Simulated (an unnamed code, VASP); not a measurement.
**Hf2N: VASP beside the unnamed code**

```xyz
6
Lattice="5.0683 0.0000 0.0000 0.0000 5.2522 0.0000 0.0000 0.0000 3.2006" Properties=species:S:1:pos:R:3 pbc="T T T"
Hf    1.6371    1.4065    0.0000
Hf    3.4312    3.8456    0.0000
Hf    4.1713    1.2195    1.6003
Hf    0.8971    4.0326    1.6003
N     0.0000    0.0000    0.0000
N     2.5342    2.6261    1.6003
```

Change from the starting cell: mode 4 frozen in at +0.205 Å, normal strain along x -0.0350.

Alike in both runs: task single point; functional LDA; k mesh 8 × 8 × 12; occupations gaussian, width 0.15 eV; no spin polarisation.

|  | VASP | unnamed code |
| --- | --- | --- |
| version | VASP 6.6.1 | unnamed code |
| potentials or method | VASP PAW LDA potentials, release 64 (Hf_pv, N), cutoff 520 eV | scalar-relativistic, plane waves, PAW |
| valence electrons in the cell | 50 | 114 |

```tsv
	VASP	unnamed code	unnamed code less VASP
gap on the k mesh at the Fermi level (eV)	none	none	-
pressure (GPa)	7.4	7.5	+0.11
traceless stress, the component that is largest in VASP (GPa)	12.37	12.32	-0.054
rms of the force components (eV/Å)	0.212	0.208	-0.0044
```

LDA's correlation is that of Perdew and Zunger in VASP and of Perdew and Wang (1992) in the unnamed code. Atom by atom the forces differ by 0.004 eV/Å (rms over components). A gap of «none» marks a metal or a gap that the smearing closes. VASP's potentials hold 50 valence electrons a cell and the unnamed code's 114, so a difference there can come from the potentials and not from the codes.

Spin-orbit coupling is off throughout.

Run times:

|  | VASP | unnamed code |
| --- | --- | --- |
| wall time | not given | 49 s |
| run on | 1 core | 4 threads |
| processor | Intel Xeon Platinum 8259CL (Skylake/Cascade Lake) | Arm Neoverse N1 |
| launch command | `mpirun -np 1 vasp_std > vasp.out` | `dft run input.yaml --threads 4 --pin off --max-ram 8192MiB --backend cpu --events-out ev --progress --plain --runs-dir out` |

Each run was timed once on a shared host, so it is rough. A run may also have computed things that aren't shown. The unnamed code was a development build. These times show the scale of the cost.
